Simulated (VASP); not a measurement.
# CO2: single point with PBEsol

CO2:

```
C O
1.0
     8.70659    0.00000    0.00000
     0.00000    8.70659    0.00000
     0.00000    0.00000    8.70659
C O
10 20
Direct
  0.07485 0.14308 0.53376
  0.02007 0.33224 0.13533
  0.60416 0.05273 0.08790
  0.97238 0.72257 0.73742
  0.26658 0.09248 0.92053
  0.67085 0.34462 0.76788
  0.53819 0.71496 0.52038
  0.97358 0.86714 0.16932
  0.39088 0.65519 0.99316
  0.23145 0.56885 0.40058
  0.98206 0.19739 0.61305
  0.16113 0.09969 0.44102
  0.93232 0.23669 0.16184
  0.10215 0.43039 0.10007
  0.61317 0.10680 0.20898
  0.59221 0.00605 0.96348
  0.94190 0.59617 0.78613
  0.99172 0.83913 0.67878
  0.25949 0.05765 0.05094
  0.28686 0.12420 0.79050
  0.71365 0.30051 0.88631
  0.62767 0.38826 0.64875
  0.62802 0.75070 0.43111
  0.45342 0.66779 0.61688
  0.97028 0.86964 0.30583
  0.97853 0.87451 0.03497
  0.49170 0.57233 0.02365
  0.29502 0.74114 0.95223
  0.31220 0.62468 0.30869
  0.16033 0.49982 0.48935
```

* Program: VASP 6.6.1
* Task: single point
* Functional: PBEsol
* Potentials or basis: VASP PAW PBE potentials, release 64 (C, O)
* Cutoff: 520 eV
* k mesh: 1 × 1 × 1
* Occupations: fermi-dirac, width 0.05 eV
* Spin: no spin polarisation

```
Pressure      : 1.3 GPa
Largest force : 5.390 eV/Å
```

Forces in eV/Å, atoms in the order of the input:
```
C   -0.185  0.434 -0.727
C   -0.356  0.010 -0.403
C   -0.107  0.418 -0.130
C   -1.471 -4.967  1.492
C    0.780 -0.225 -0.279
C   -0.070  0.161 -0.524
C   -2.158 -1.726  2.948
C    0.101  0.586  1.597
C   -0.319  0.616 -0.788
C    1.006 -0.217 -0.753
O   -0.699  0.189  1.080
O    0.894 -0.527 -0.303
O   -1.243 -1.675  0.732
O    1.595  1.614 -0.300
O    0.172  0.404  1.585
O   -0.084 -0.944 -1.387
O    0.805  2.628 -0.657
O    0.668  2.295 -0.812
O   -0.341  0.362 -0.169
O   -0.419 -0.005  0.453
O    0.419 -0.337  1.137
O   -0.217  0.213 -0.656
O    1.728  1.052 -1.990
O    0.487  0.808 -0.906
O   -0.038 -0.426 -1.499
O   -0.190 -0.276 -0.126
O    0.409 -0.505  0.354
O   -0.054 -0.202  0.291
O    0.051  0.679 -0.310
O   -1.164 -0.438  1.050
```

Stress tensor (GPa, compression positive):
```
 1.51  0.60 -0.55
 0.60  1.07 -0.13
-0.55 -0.13  1.46
```

Levels at points of the mesh, in eV from the Fermi level:
```tsv
k point	band 78	band 79	band 80	band 81	band 82	band 83
(0.00, 0.00, 0.00)	-1.31	-1.27	-1.21	5.07	6.14	6.33
```

Wall time 110 s on 1 thread of Intel Xeon 8481C (shared host), peak memory 0.68 GiB.

Caveat: the k points lie up to 0.72 Å⁻¹ apart; the PAW data sets were made with another functional, which shifts forces and pressure a little.
